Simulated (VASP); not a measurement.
# SrErAs3 (Pm-3m) in VASP: single point with PBE

Aim: the single point of SrErAs3 with PBE.

Everything below comes from runs of VASP 6.6.1. Logs are shortened: lines on timing, memory, paths and dates and some standing lists are left out, and cuts for length are marked.

**1. The cell of the first run**

It takes space group Pm-3m (No. 221, cubic). The conventional cell has a = 5.389 Å, b = 5.389 Å, c = 5.389 Å, α = 90.00°, β = 90.00°, γ = 90.00°. Within 3.6 Å of Sr (site symmetry m-3m) lie 6 As at 2.69 Å. Er (site symmetry m-3m) has 12 As at 3.81 Å and 8 Sr at 4.67 Å within 5.0 Å. Within 3.6 Å of As (site symmetry 4/mmm) lie 2 Sr at 2.69 Å.

The cell was generated, and may not be a known phase.

**2. Single point, PBE**

Contents of INCAR:

```
PREC = Accurate ; ENCUT = 690
EDIFF = 1E-6 ; ISMEAR = 0
SIGMA = 0.1 ; LREAL = F
LASPH = T ; NELM = 300
ALGO = All ; ISIF = 2
LWAVE = F ; LCHARG = F
GGA = PE ; NBANDS = 32
GGA_COMPAT = F ; LMAXMIX = 6
ISEARCH = 1 ; KPAR = 4
```

Contents of KPOINTS:

```
Automatic mesh
0
Gamma
  4 4 4
```

Contents of POSCAR:

```
SrErAs3
1.0
    5.3888500670      0.0000000000      0.0000000000
    0.0000000000      5.3888500670      0.0000000000
    0.0000000000      0.0000000000      5.3888500670
Sr Er As
1 1 3
Direct
    0.5000000000      0.5000000000      0.5000000000
    0.0000000000      0.0000000000      0.0000000000
    0.0000000000      0.5000000000      0.5000000000
    0.5000000000      0.0000000000      0.5000000000
    0.5000000000      0.5000000000      0.0000000000
```

Potentials or basis: VASP PAW PBE potentials, release 64 (Sr_sv, Er, As).

Run with:

```console
$ cat potpaw_PBE.64/Sr_sv/POTCAR potpaw_PBE.64/Er/POTCAR potpaw_PBE.64/As/POTCAR > POTCAR
$ mpirun -np 4 vasp_std > vasp.out
```

OUTCAR:

```text
PREC = Accurate
   ENCUT = 690
   EDIFF = 1E-6
   ISMEAR = 0
   LREAL = F
   LASPH = T
   NELM = 300
   ISIF = 2
   GGA = PE

 ion  position               nearest neighbor table
   1  0.500  0.500  0.500-   3 2.69   4 2.69   5 2.69   5 2.69   4 2.69   3 2.69
   2  0.000  0.000  0.000-
   3  0.000  0.500  0.500-   1 2.69   1 2.69
   4  0.500  0.000  0.500-   1 2.69   1 2.69
   5  0.500  0.500  0.000-   1 2.69   1 2.69

  LATTYP: Found a simple cubic cell.
 ALAT       =     5.3888500670

  Lattice vectors:

 A1 = (   5.3888500670,   0.0000000000,   0.0000000000)
 A2 = (   0.0000000000,   5.3888500670,   0.0000000000)
 A3 = (   0.0000000000,   0.0000000000,   5.3888500670)

Analysis of symmetry for initial positions (statically):
=====================================================================
 Subroutine PRICEL returns:
 Original cell was already a primitive cell.

 Routine SETGRP: Setting up the symmetry group for a
 simple cubic supercell.

 Subroutine GETGRP returns: Found 48 space group operations
 (whereof 48 operations were pure point group operations)
 out of a pool of 48 trial point group operations.

The static configuration has the point symmetry O_h .

Analysis of symmetry for dynamics (positions and initial velocities):
=====================================================================
 Subroutine PRICEL returns:
 Original cell was already a primitive cell.

 Routine SETGRP: Setting up the symmetry group for a
 simple cubic supercell.

 Subroutine GETGRP returns: Found 48 space group operations
 (whereof 48 operations were pure point group operations)
 out of a pool of 48 trial point group operations.

The dynamic configuration has the point symmetry O_h .

 Subroutine INISYM returns: Found 48 space group operations
 (whereof 48 operations are pure point group operations),
 and found     1 'primitive' translations

----------------------------------------------------------------------------------------

                                     Primitive cell

  volume of cell :     156.4906

  direct lattice vectors                    reciprocal lattice vectors
     5.388850067  0.000000000  0.000000000     0.185568347  0.000000000  0.000000000
     0.000000000  5.388850067  0.000000000     0.000000000  0.185568347  0.000000000
     0.000000000  0.000000000  5.388850067     0.000000000  0.000000000  0.185568347

  length of vectors
     5.388850067  5.388850067  5.388850067     0.185568347  0.185568347  0.185568347

  position of ions in fractional coordinates (direct lattice)
     0.500000000  0.500000000  0.500000000
     0.000000000  0.000000000  0.000000000
     0.000000000  0.500000000  0.500000000
     0.500000000  0.000000000  0.500000000
     0.500000000  0.500000000  0.000000000

  ion indices of the primitive-cell ions
   primitive index   ion index
                 1           1
                 2           2
                 3           3
                 4           4
                 5           5

----------------------------------------------------------------------------------------

 KPOINTS: Automatic mesh

Automatic generation of k-mesh.
 Grid dimensions read from file:
 generate k-points for:    4    4    4

 Generating k-lattice:

  Cartesian coordinates                     Fractional coordinates (reciprocal lattice)
     0.046392087  0.000000000  0.000000000     0.250000000  0.000000000  0.000000000
     0.000000000  0.046392087  0.000000000     0.000000000  0.250000000  0.000000000
     0.000000000  0.000000000  0.046392087     0.000000000  0.000000000  0.250000000

  Length of vectors
     0.046392087  0.046392087  0.046392087

  Shift w.r.t. Gamma in fractional coordinates (k-lattice)
     0.000000000  0.000000000  0.000000000

 Subroutine IBZKPT returns following result:
 ===========================================

 Found     10 irreducible k-points:

 Following reciprocal coordinates:
            Coordinates               Weight
  0.000000  0.000000  0.000000      1.000000
  0.250000  0.000000  0.000000      6.000000
  0.500000  0.000000  0.000000      3.000000
  0.250000  0.250000  0.000000     12.000000
  0.500000  0.250000  0.000000     12.000000
  0.500000  0.500000  0.000000      3.000000
  0.250000  0.250000  0.250000      8.000000
  0.500000  0.250000  0.250000     12.000000
  0.500000  0.500000  0.250000      6.000000
  0.500000  0.500000  0.500000      1.000000
   k-points           NKPTS =     10   k-points in BZ     NKDIM =     10   number of bands    NBANDS=     32
   number of dos      NEDOS =    301   number of ions     NIONS =      5
   total plane-waves  NPLWV = 110592
   dimension x,y,z NGX =    48 NGY =   48 NGZ =   48
   dimension x,y,z NGXF=    96 NGYF=   96 NGZF=   96
   ions per type =               1   1   3
   NGX,Y,Z   is equivalent  to a cutoff of  14.81, 14.81, 14.81 a.u.
   NGXF,Y,Z  is equivalent  to a cutoff of  29.62, 29.62, 29.62 a.u.
 SYSTEM =  unknown system
   PREC   = accura    normal or accurate (medium, high low for compatibility)
   ISTART =      0    job   : 0-new  1-cont  2-samecut
   ICHARG =      2    charge: 1-file 2-atom 10-const
   ISPIN  =      1    spin polarized calculation?
   LNONCOLLINEAR =      F non collinear calculations
   LSORBIT =      F    spin-orbit coupling
   LASPH  =      T    aspherical Exc in radial PAW
   ENCUT  =  690.0 eV  50.71 Ry    7.12 a.u.  11.54 11.54 11.54*2*pi/ulx,y,z
   NELM   =    300;   NELMIN=  2; NELMDL= -5     # of ELM steps
   EDIFF  = 0.1E-05   stopping-criterion for ELM
   LREAL  =      F    real-space projection
   EDIFFG = 0.1E-04   stopping-criterion for IOM
   NSW    =      0    number of steps for IOM
   IBRION =     -1    ionic relax: 0-MD 1-quasi-New 2-CG
   NFREE  =      0    steps in history (QN), initial steepest desc. (CG)
   ISIF   =      2    stress and relaxation
   ISYM   =      2    0-nonsym 1-usesym 2-fastsym
   POTIM  = 0.5000    time-step for ionic-motion
   TEBEG  =    0.0;   TEEND  =   0.0 temperature during run
   PSTRESS=    0.0 pullay stress
   NELECT =      47.0000    total number of electrons
   NUPDOWN=      -1.0000    fix difference up-down
   EMIN   =  10.00;   EMAX   =-10.00  energy-range for DOS
   EFERMI =   0.00;   METHOD = LEGACY
   ISMEAR =     0;   SIGMA  =   0.10  broadening in eV -4-tet -1-fermi 0-gaus
   EFERMI_NEDOS =   21; number of points for ismear=-14 and -15
   IALGO  =     58    algorithm
   IMIX   =      4    mixing-type and parameters
     AMIX     =   0.40;   BMIX     =  1.00
     AMIX_MAG =   1.60;   BMIX_MAG =  1.00
  volume/ion in A,a.u.               =      31.30       211.21
  Fermi-wavevector in a.u.,A,eV,Ry     =   1.096339  2.071779 16.353634  1.201958
  Thomas-Fermi vector in A             =   2.232679
   LORBIT       =      0    0 simple, 1 ext, 2 COOP (PROOUT), +10 PAW based schemes
   GGA     = PE    functional components
   LHFCALC =     F    Hartree Fock is set to
   AEXX    =    0.0000 exact exchange contribution
   IVDW    =     0    specifies the selected vdW correction
   LEPSILON=     F    determine dielectric tensor
   LRPA    =     F    only Hartree local field effects (RPA)
 non-spin polarized calculation
 Gauss-broadening in eV      SIGMA  =   0.10
  energy-cutoff  :      690.00
  volume of cell :      156.49
 maximum number of plane-waves:      6488
 NGX is ok and might be reduce to    48

 number of electron      47.0000003 magnetization

 Free energy of the ion-electron system (eV)
  ---------------------------------------------------
  ext. energy  EPLUGINS =         0.00000000
  ---------------------------------------------------
  free energy    TOTEN  =       -17.98983912 eV

  energy without entropy =      -17.78628469  energy(sigma->0) =      -17.88806191

 E-fermi :   1.9860     XC(G=0):  -8.8511

 val. band max:        1.9646847505   @ k =   0.5000   0.2500   0.0000
 cond. band min:       2.0437138865   @ k =   0.2500   0.2500   0.0000
 fundamental gap:      0.0790291360
 Fermi energy:         1.9859955222

 k-point     1 :       0.0000    0.0000    0.0000
  band No.  band energies     occupation
      1     -46.6447      2.00000
      2     -31.3972      2.00000
      3     -21.0288      2.00000
      4     -21.0288      2.00000
      5     -21.0288      2.00000
      6     -13.8740      2.00000
[... 24 lines left out ...]
     31       4.2598      0.00000
     32       4.2609      0.00000

 k-point     2 :       0.2500    0.0000    0.0000
  band No.  band energies     occupation
      1     -46.6447      2.00000
      2     -31.3971      2.00000
      3     -21.0303      2.00000
      4     -21.0287      2.00000
      5     -21.0287      2.00000
      6     -13.9566      2.00000
[... 24 lines left out ...]
     31       5.3335      0.00000
     32       5.3760      0.00000

 k-point     3 :       0.5000    0.0000    0.0000
  band No.  band energies     occupation
      1     -46.6446      2.00000
      2     -31.3970      2.00000
      3     -21.0317      2.00000
      4     -21.0285      2.00000
      5     -21.0285      2.00000
      6     -14.0343      2.00000
[... 24 lines left out ...]
     31       5.7109      0.00000
     32       6.1981      0.00000

 k-point     4 :       0.2500    0.2500    0.0000
  band No.  band energies     occupation
      1     -46.6446      2.00000
      2     -31.3970      2.00000
      3     -21.0301      2.00000
      4     -21.0301      2.00000
      5     -21.0285      2.00000
      6     -13.9551      2.00000
[... 164 lines left out ...]
     31       5.7405      0.00000
     32       6.2161      0.00000

 k-point     9 :       0.5000    0.5000    0.2500
  band No.  band energies     occupation
      1     -46.6446      2.00000
      2     -31.3967      2.00000
      3     -21.0312      2.00000
      4     -21.0312      2.00000
      5     -21.0296      2.00000
      6     -14.0249      2.00000
[... 24 lines left out ...]
     31       5.8789      0.00000
     32       5.9637      0.00000

 k-point    10 :       0.5000    0.5000    0.5000
  band No.  band energies     occupation
      1     -46.6446      2.00000
      2     -31.3966      2.00000
      3     -21.0310      2.00000
      4     -21.0310      2.00000
      5     -21.0310      2.00000
      6     -14.0223      2.00000
[... 24 lines left out ...]
     31       5.1361      0.00000
     32       5.7904      0.00000

------------------------ aborting loop because EDIFF is reached ----------------------------------------

  FORCE on cell =-STRESS in cart. coord.  units (eV):
  Direction    XX          YY          ZZ          XY          YZ          ZX
  --------------------------------------------------------------------------------------
  -------------------------------------------------------------------------------------
  Total        2.1055393      2.1055393      2.1055393      0.0000000      0.0000000     -0.0000000
  in kB       21.5568670     21.5568670     21.5568670      0.0000000      0.0000000     -0.0000000
  external PRESSURE =      21.5568670 kB  Pullay stress =       0.0000000 kB

 VOLUME and BASIS-vectors are now :
 -----------------------------------------------------------------------------
  energy-cutoff  :      690.00
  volume of cell :      156.49
      direct lattice vectors                 reciprocal lattice vectors
     5.388850067  0.000000000  0.000000000     0.185568347  0.000000000  0.000000000
     0.000000000  5.388850067  0.000000000     0.000000000  0.185568347  0.000000000
     0.000000000  0.000000000  5.388850067     0.000000000  0.000000000  0.185568347

 POSITION                                       TOTAL-FORCE (eV/Angst)
 -----------------------------------------------------------------------------------
      2.69443      2.69443      2.69443         0.000000      0.000000      0.000000
      0.00000      0.00000      0.00000         0.000000      0.000000      0.000000
      0.00000      2.69443      2.69443         0.000000      0.000000      0.000000
      2.69443      0.00000      2.69443         0.000000      0.000000      0.000000
      2.69443      2.69443      0.00000         0.000000      0.000000      0.000000
 -----------------------------------------------------------------------------------
    total drift:                                0.000000     -0.000000     -0.000000

  FREE ENERGIE OF THE ION-ELECTRON SYSTEM (eV)
  ---------------------------------------------------
  free  energy   TOTEN  =       -17.9898391183 eV

  energy  without entropy=      -17.7862956496  energy(sigma->0) =      -17.88806738
```

Wall time 2.9 min (4 MPI ranks of Intel Xeon Platinum 8559C (Emerald Rapids), shared host); peak memory 0.43 GiB.

Results:

```
Free energy            : -17.9898 eV
Pressure               : 2.2 GPa
Band gap on the k mesh : zero (an odd number of electrons rules out a gap without spin polarisation)
```

Caveat: spin-orbit coupling is left out, which moves the levels of the heavy elements; an odd number of electrons without spin polarisation forces a metal; a magnetic or distorted state may lie lower; semilocal functionals describe open f shells poorly, which spoils levels, moments and volumes. Spin polarisation is off, so any magnetic state and its effect on volume and gap are missing.

The gap in the log of VASP goes by the Fermi energy; the results here count the filled bands.